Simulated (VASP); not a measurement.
# NbB17N18 (a cell with a defect) in VASP: settings compared

Aim: see how the results for NbB17N18 (a cell with a defect) move with the level of theory and the settings. Levels: LDA, PBE. Tasks: single point.

Program: VASP 6.6.1. These are calculated values, not measurements. Logs are shortened: lines on timing, memory, paths and dates and some standing lists are left out, and cuts for length are marked.

### Step 1. The cell of the first run

The cell holds a defect, 36 atoms: a = 7.465 Å, b = 7.465 Å, c = 6.495 Å, α = 90.00°, β = 90.00°, γ = 120.00°.

### Step 2. Single point, LDA

File INCAR:

```
PREC = Accurate
ENCUT = 520
EDIFF = 1E-6
ISMEAR = -1
SIGMA = 0.01
LREAL = Auto
LASPH = True
NELM = 120
ALGO = Normal
ISIF = 2
LWAVE = False
LCHARG = False
GGA = CA
NBANDS = 101
GGA_COMPAT = False
```

File KPOINTS:

```
Automatic mesh
0
Gamma
  1 1 1
  0.25 0.25 0.25
```

File POSCAR:

```
NbB17N18
1.0
    7.4650312844      0.0000000000      0.0000000000
   -3.7325156422      6.4649067324      0.0000000000
    0.0000000000      0.0000000000      6.4954828762
B N Nb
17 18 1
Direct
    0.1204474394      0.2316601063      0.2561989700
    0.2138516261      0.0985247788      0.7479526035
    0.1213594191      0.5667335022      0.2457902342
    0.2070528050      0.4315717347      0.7248854097
    0.1219900238      0.9008089121      0.2435855699
    0.2119812719      0.7661344550      0.7168267505
    0.4550217474      0.2344904192      0.2404696048
    0.5443366165      0.0974993926      0.7415127901
    0.4540857426      0.5689917846      0.2836282317
    0.4551975214      0.9010257117      0.2450708881
    0.5433799281      0.7686730680      0.7183459595
    0.7877290556      0.2321978381      0.2514539687
    0.8788305441      0.0983951913      0.7367174098
    0.7902543298      0.5684947229      0.2624747279
    0.8815427761      0.4312598278      0.7303352331
    0.7894407343      0.9015508796      0.2567181140
    0.8816833896      0.7670844782      0.7309718532
    0.1010198947      0.2093755998      0.7432136564
    0.2301898757      0.1213832119      0.2497191805
    0.1007154438      0.5435586794      0.7119741698
    0.2328376521      0.4555865863      0.2581736483
    0.1024846283      0.8774863500      0.7277386969
    0.2317636204      0.7882410850      0.2364352840
    0.4306096867      0.1967200755      0.7809628995
    0.5663256684      0.1209961908      0.2450832955
    0.4248261167      0.5496980250      0.7321735048
    0.5662916855      0.4562678777      0.2883432051
    0.4342860652      0.8786835622      0.7092361746
    0.5660456200      0.7892293927      0.2572040028
    0.7685429686      0.2094442924      0.7378157977
    0.8989377550      0.1229075015      0.2536714177
    0.7811542855      0.5474838878      0.7462643654
    0.8987939547      0.4548513008      0.2488127702
    0.7670524403      0.8755513780      0.7334977854
    0.8992649059      0.7905774107      0.2522913280
    0.5524067197      0.4611845772      0.9378049985
```

Potentials or basis: VASP PAW LDA potentials, release 64 (B, N, Nb_sv).

The run is started by

```console
cat potpaw_LDA.64/B/POTCAR potpaw_LDA.64/N/POTCAR potpaw_LDA.64/Nb_sv/POTCAR > POTCAR
mpirun -np 1 vasp_std > vasp.out
```

OUTCAR:

```text
PREC = Accurate
   ENCUT = 520
   EDIFF = 1E-6
   ISMEAR = -1
   LREAL = Auto
   LASPH = True
   NELM = 120
   ISIF = 2
   GGA = CA

 ion  position               nearest neighbor table
   1  0.120  0.232  0.256-  19 1.42  31 1.43  21 1.45
   2  0.214  0.099  0.748-  24 1.42  22 1.44  18 1.45
   3  0.121  0.567  0.246-  23 1.43  33 1.44  21 1.44
   4  0.207  0.432  0.725-  26 1.41  20 1.41  18 1.44
   5  0.122  0.901  0.244-  19 1.43  23 1.44  35 1.44
   6  0.212  0.766  0.717-  22 1.43  28 1.44  20 1.44
   7  0.455  0.234  0.240-  25 1.45  19 1.45  27 1.47  36 2.45
   8  0.544  0.097  0.742-  24 1.40  28 1.43  30 1.45
   9  0.454  0.569  0.284-  29 1.43  21 1.44  27 1.45
  10  0.455  0.901  0.245-  25 1.42  29 1.44  23 1.45
  11  0.543  0.769  0.718-  28 1.42  26 1.42  34 1.45
  12  0.788  0.232  0.251-  31 1.43  25 1.43  33 1.44
  13  0.879  0.098  0.737-  30 1.43  18 1.44  34 1.44
[... 11 lines left out ...]
  25  0.566  0.121  0.245-  10 1.42  12 1.43   7 1.45
  26  0.425  0.550  0.732-   4 1.41  11 1.42  36 1.94
  27  0.566  0.456  0.288-   9 1.45  14 1.46   7 1.47  36 2.28
  28  0.434  0.879  0.709-  11 1.42   8 1.43   6 1.44
  29  0.566  0.789  0.257-   9 1.43  10 1.44  16 1.44
  30  0.769  0.209  0.738-  13 1.43  15 1.43   8 1.45
  31  0.899  0.123  0.254-  12 1.43  16 1.43   1 1.43
  32  0.781  0.547  0.746-  15 1.41  17 1.42  36 1.94
  33  0.899  0.455  0.249-   3 1.44  14 1.44  12 1.44
  34  0.767  0.876  0.733-  13 1.44  17 1.44  11 1.45
  35  0.899  0.791  0.252-  16 1.43  14 1.44   5 1.44
  36  0.552  0.461  0.938-  26 1.94  32 1.94  24 1.99  27 2.28   7 2.45

  LATTYP: Found a hexagonal cell.
 ALAT       =     7.4650312844
 C/A-ratio  =     0.8701213202

  Lattice vectors:

 A1 = (   7.4650312844,   0.0000000000,   0.0000000000)
 A2 = (  -3.7325156422,   6.4649067324,   0.0000000000)
 A3 = (   0.0000000000,   0.0000000000,   6.4954828762)

Analysis of symmetry for initial positions (statically):
=====================================================================
 Subroutine PRICEL returns:
 Original cell was already a primitive cell.

 Routine SETGRP: Setting up the symmetry group for a
 hexagonal supercell.

 Subroutine GETGRP returns: Found  1 space group operations
 (whereof  1 operations were pure point group operations)
 out of a pool of 24 trial point group operations.

The static configuration has the point symmetry C_1 .

Analysis of symmetry for dynamics (positions and initial velocities):
=====================================================================
 Subroutine PRICEL returns:
 Original cell was already a primitive cell.

 Routine SETGRP: Setting up the symmetry group for a
 hexagonal supercell.

 Subroutine GETGRP returns: Found  1 space group operations
 (whereof  1 operations were pure point group operations)
 out of a pool of 24 trial point group operations.

The dynamic configuration has the point symmetry C_1 .

 Subroutine INISYM returns: Found  1 space group operations
 (whereof  1 operations are pure point group operations),
 and found     1 'primitive' translations

----------------------------------------------------------------------------------------

                                     Primitive cell

  volume of cell :     313.4768

  direct lattice vectors                    reciprocal lattice vectors
     7.465031284  0.000000000  0.000000000     0.133957911  0.077340636  0.000000000
    -3.732515642  6.464906732  0.000000000     0.000000000  0.154681273  0.000000000
     0.000000000  0.000000000  6.495482876     0.000000000  0.000000000  0.153953142

  length of vectors
     7.465031284  7.465031284  6.495482876     0.154681273  0.154681273  0.153953142

  position of ions in fractional coordinates (direct lattice)
     0.120447439  0.231660106  0.256198970
     0.213851626  0.098524779  0.747952604
     0.121359419  0.566733502  0.245790234
     0.207052805  0.431571735  0.724885410
     0.121990024  0.900808912  0.243585570
     0.211981272  0.766134455  0.716826750
[... 28 lines left out ...]
     0.899264906  0.790577411  0.252291328
     0.552406720  0.461184577  0.937804998

  ion indices of the primitive-cell ions
   primitive index   ion index
                 1           1
                 2           2
                 3           3
                 4           4
                 5           5
                 6           6
[... 28 lines left out ...]
                35          35
                36          36

----------------------------------------------------------------------------------------

 KPOINTS: Automatic mesh

Automatic generation of k-mesh.
 Grid dimensions read from file:
 generate k-points for:    1    1    1

 Generating k-lattice:

  Cartesian coordinates                     Fractional coordinates (reciprocal lattice)
     0.133957911  0.077340636  0.000000000     1.000000000 -0.000000000  0.000000000
     0.000000000  0.154681273  0.000000000     0.000000000  1.000000000  0.000000000
     0.000000000  0.000000000  0.153953142     0.000000000  0.000000000  1.000000000

  Length of vectors
     0.154681273  0.154681273  0.153953142

  Shift w.r.t. Gamma in fractional coordinates (k-lattice)
     0.250000000  0.250000000  0.250000000

 Subroutine IBZKPT returns following result:
 ===========================================

 Found      6 irreducible k-points:

 Following reciprocal coordinates:
            Coordinates               Weight
  0.250000  0.250000  0.250000      2.000000
 -0.250000  0.500000  0.250000      2.000000
  0.500000  0.250000  0.250000      2.000000
 -0.250000 -0.250000  0.250000      2.000000
  0.250000  0.500000  0.250000      2.000000
  0.500000 -0.250000  0.250000      2.000000
   k-points           NKPTS =      6   k-points in BZ     NKDIM =      6   number of bands    NBANDS=    101
   number of dos      NEDOS =    301   number of ions     NIONS =     36
   total plane-waves  NPLWV = 150528
   dimension x,y,z NGX =    56 NGY =   56 NGZ =   48
   dimension x,y,z NGXF=   112 NGYF=  112 NGZF=   96
   ions per type =              17  18   1
   NGX,Y,Z   is equivalent  to a cutoff of  12.47, 12.47, 12.29 a.u.
   NGXF,Y,Z  is equivalent  to a cutoff of  24.94, 24.94, 24.57 a.u.
 SYSTEM =  unknown system
   PREC   = accura    normal or accurate (medium, high low for compatibility)
   ISTART =      0    job   : 0-new  1-cont  2-samecut
   ICHARG =      2    charge: 1-file 2-atom 10-const
   ISPIN  =      1    spin polarized calculation?
   LNONCOLLINEAR =      F non collinear calculations
   LSORBIT =      F    spin-orbit coupling
   LASPH  =      T    aspherical Exc in radial PAW
   ENCUT  =  520.0 eV  38.22 Ry    6.18 a.u.  13.88 13.88 12.08*2*pi/ulx,y,z
   NELM   =    120;   NELMIN=  2; NELMDL= -5     # of ELM steps
   EDIFF  = 0.1E-05   stopping-criterion for ELM
   LREAL  =      T    real-space projection
   EDIFFG = 0.1E-04   stopping-criterion for IOM
   NSW    =      0    number of steps for IOM
   IBRION =     -1    ionic relax: 0-MD 1-quasi-New 2-CG
   NFREE  =      0    steps in history (QN), initial steepest desc. (CG)
   ISIF   =      2    stress and relaxation
   ISYM   =      2    0-nonsym 1-usesym 2-fastsym
   POTIM  = 0.5000    time-step for ionic-motion
   TEBEG  =    0.0;   TEEND  =   0.0 temperature during run
   PSTRESS=    0.0 pullay stress
   NELECT =     154.0000    total number of electrons
   NUPDOWN=      -1.0000    fix difference up-down
   EMIN   =  10.00;   EMAX   =-10.00  energy-range for DOS
   EFERMI =   0.00;   METHOD = LEGACY
   ISMEAR =    -1;   SIGMA  =   0.01  broadening in eV -4-tet -1-fermi 0-gaus
   EFERMI_NEDOS =   21; number of points for ismear=-14 and -15
   IALGO  =     38    algorithm
   IMIX   =      4    mixing-type and parameters
     AMIX     =   0.40;   BMIX     =  1.00
     AMIX_MAG =   1.60;   BMIX_MAG =  1.00
  volume/ion in A,a.u.               =       8.71        58.76
  Fermi-wavevector in a.u.,A,eV,Ry     =   1.291754  2.441062 22.703083  1.668629
  Thomas-Fermi vector in A             =   2.423505
   LORBIT       =      0    0 simple, 1 ext, 2 COOP (PROOUT), +10 PAW based schemes
   GGA     = CA    functional components
   LHFCALC =     F    Hartree Fock is set to
   AEXX    =    0.0000 exact exchange contribution
   IVDW    =     0    specifies the selected vdW correction
   LEPSILON=     F    determine dielectric tensor
   LRPA    =     F    only Hartree local field effects (RPA)
 non-spin polarized calculation
  energy-cutoff  :      520.00
  volume of cell :      313.48
 maximum number of plane-waves:      8452
   NGX = 27   NGY = 27   NGZ = 25

 number of electron     153.9999999 magnetization

 Free energy of the ion-electron system (eV)
  ---------------------------------------------------
  ext. energy  EPLUGINS =         0.00000000
  ---------------------------------------------------
  free energy    TOTEN  =      -345.23559703 eV

  energy without entropy =     -345.23559300  energy(sigma->0) =     -345.23559502

 E-fermi :   5.7169     XC(G=0): -10.9598

 val. band max:        5.6151489486   @ k =   0.5000  -0.2500   0.2500
 cond. band min:       5.8176346714   @ k =   0.5000  -0.2500   0.2500
 fundamental gap:      0.2024857228
 Fermi energy:         5.7168936312

 k-point     1 :       0.2500    0.2500    0.2500
  band No.  band energies     occupation
      1     -49.9752      2.00000
      2     -26.6064      2.00000
      3     -26.4507      2.00000
      4     -26.2306      2.00000
      5     -14.3690      2.00000
      6     -13.9051      2.00000
[... 81 lines left out ...]
     88       9.3970      0.00000
     89       9.4797      0.00000

 k-point     2 :      -0.2500    0.5000    0.2500
  band No.  band energies     occupation
      1     -49.9752      2.00000
      2     -26.6064      2.00000
      3     -26.4507      2.00000
      4     -26.2306      2.00000
      5     -14.3740      2.00000
      6     -13.8940      2.00000
[... 81 lines left out ...]
     88       9.2442      0.00000
     89       9.4849      0.00000

 k-point     3 :       0.5000    0.2500    0.2500
  band No.  band energies     occupation
      1     -49.9752      2.00000
      2     -26.6064      2.00000
      3     -26.4507      2.00000
      4     -26.2306      2.00000
      5     -14.3686      2.00000
      6     -13.9226      2.00000
[... 81 lines left out ...]
     88       9.0826      0.00000
     89       9.4158      0.00000

 k-point     4 :      -0.2500   -0.2500    0.2500
  band No.  band energies     occupation
      1     -49.9752      2.00000
      2     -26.6064      2.00000
      3     -26.4507      2.00000
      4     -26.2306      2.00000
      5     -14.3692      2.00000
      6     -13.9017      2.00000
[... 81 lines left out ...]
     88       9.3258      0.00000
     89       9.5012      0.00000

 k-point     5 :       0.2500    0.5000    0.2500
  band No.  band energies     occupation
      1     -49.9752      2.00000
      2     -26.6064      2.00000
      3     -26.4507      2.00000
      4     -26.2306      2.00000
      5     -14.3740      2.00000
      6     -13.8869      2.00000
[... 81 lines left out ...]
     88       9.1331      0.00000
     89       9.5092      0.00000

 k-point     6 :       0.5000   -0.2500    0.2500
  band No.  band energies     occupation
      1     -49.9752      2.00000
      2     -26.6064      2.00000
      3     -26.4507      2.00000
      4     -26.2306      2.00000
      5     -14.3683      2.00000
      6     -13.9198      2.00000
[... 81 lines left out ...]
     88       9.1500      0.00000
     89       9.3768      0.00000
 [bands above 89 left out]

------------------------ aborting loop because EDIFF is reached ----------------------------------------

  FORCE on cell =-STRESS in cart. coord.  units (eV):
  Direction    XX          YY          ZZ          XY          YZ          ZX
  --------------------------------------------------------------------------------------
  -------------------------------------------------------------------------------------
  Total       16.4705267     13.2642687     -0.0865481     -1.1405808      0.2162969      0.1885043
  in kB       84.1807383     67.7935781     -0.4423468     -5.8295001      1.1054920      0.9634438
  external PRESSURE =      50.5106566 kB  Pullay stress =       0.0000000 kB

 VOLUME and BASIS-vectors are now :
 -----------------------------------------------------------------------------
  energy-cutoff  :      520.00
  volume of cell :      313.48
      direct lattice vectors                 reciprocal lattice vectors
     7.465031284  0.000000000  0.000000000     0.133957911  0.077340636  0.000000000
    -3.732515642  6.464906732  0.000000000     0.000000000  0.154681273  0.000000000
     0.000000000  0.000000000  6.495482876     0.000000000  0.000000000  0.153953142

 POSITION                                       TOTAL-FORCE (eV/Angst)
 -----------------------------------------------------------------------------------
      0.03447      1.49766      1.66414        -0.167872      0.160792      0.004129
      1.22866      0.63695      4.85831         0.199407     -0.160352      0.019130
     -1.20939      3.66388      1.59653        -0.118048      0.050946      0.011047
     -0.06519      2.79007      4.70848         0.215767     -0.063962     -0.010998
     -2.45162      5.82365      1.58221        -0.227148      0.083710      0.021641
     -1.27716      4.95299      4.65614         0.154863     -0.022280     -0.043070
[... 28 lines left out ...]
      3.76220      5.11101      1.63875         0.254763     -0.130683      0.051969
      2.40235      2.98152      6.09150         0.412138     -0.163297     -0.332361
 -----------------------------------------------------------------------------------
    total drift:                               -0.003849     -0.007121      0.001082

  FREE ENERGIE OF THE ION-ELECTRON SYSTEM (eV)
  ---------------------------------------------------
  free  energy   TOTEN  =      -345.2355970314 eV

  energy  without entropy=     -345.2355930025  energy(sigma->0) =     -345.23559502
```

Wall time 6.7 min (1 thread of Intel Xeon (Emerald Rapids), shared host); peak memory 0.38 GiB.

What came out:

```
Free energy            : -345.2356 eV
Pressure               : 5.1 GPa
Largest force          : 0.565 eV/Å
Band gap on the k mesh : 0.20 eV
```

Forces on the atoms (eV/Å):
```
B   -0.168  0.161  0.004
B    0.199 -0.160  0.019
B   -0.118  0.051  0.011
B    0.216 -0.064 -0.011
B   -0.227  0.084  0.022
B    0.155 -0.022 -0.043
B   -0.153 -0.089  0.329
B    0.219 -0.023 -0.104
B   -0.060  0.019 -0.372
B   -0.167 -0.034 -0.013
B    0.106 -0.069  0.045
B   -0.208  0.057 -0.007
B    0.096  0.004  0.035
B   -0.118  0.119  0.167
B    0.064 -0.011 -0.046
B   -0.273  0.108 -0.015
B    0.238 -0.069  0.034
N   -0.117  0.099 -0.098
N    0.173 -0.060 -0.040
N   -0.229  0.011  0.091
N    0.058 -0.187  0.075
N   -0.159  0.120 -0.107
N    0.219 -0.024  0.078
N   -0.519  0.109  0.193
N    0.068  0.116 -0.045
N   -0.038  0.116  0.016
N    0.099 -0.035 -0.479
N   -0.162  0.032  0.178
N    0.186  0.011  0.139
N   -0.036 -0.140  0.059
N    0.230 -0.180  0.002
N   -0.185  0.302  0.210
N    0.086 -0.006 -0.006
N   -0.142 -0.051 -0.041
N    0.255 -0.131  0.052
Nb   0.412 -0.163 -0.332
```

Stress tensor (GPa, compression positive):
```
 8.42 -0.58  0.10
-0.58  6.78  0.11
 0.10  0.11 -0.04
```

(Part 1 of 3 ends here.)
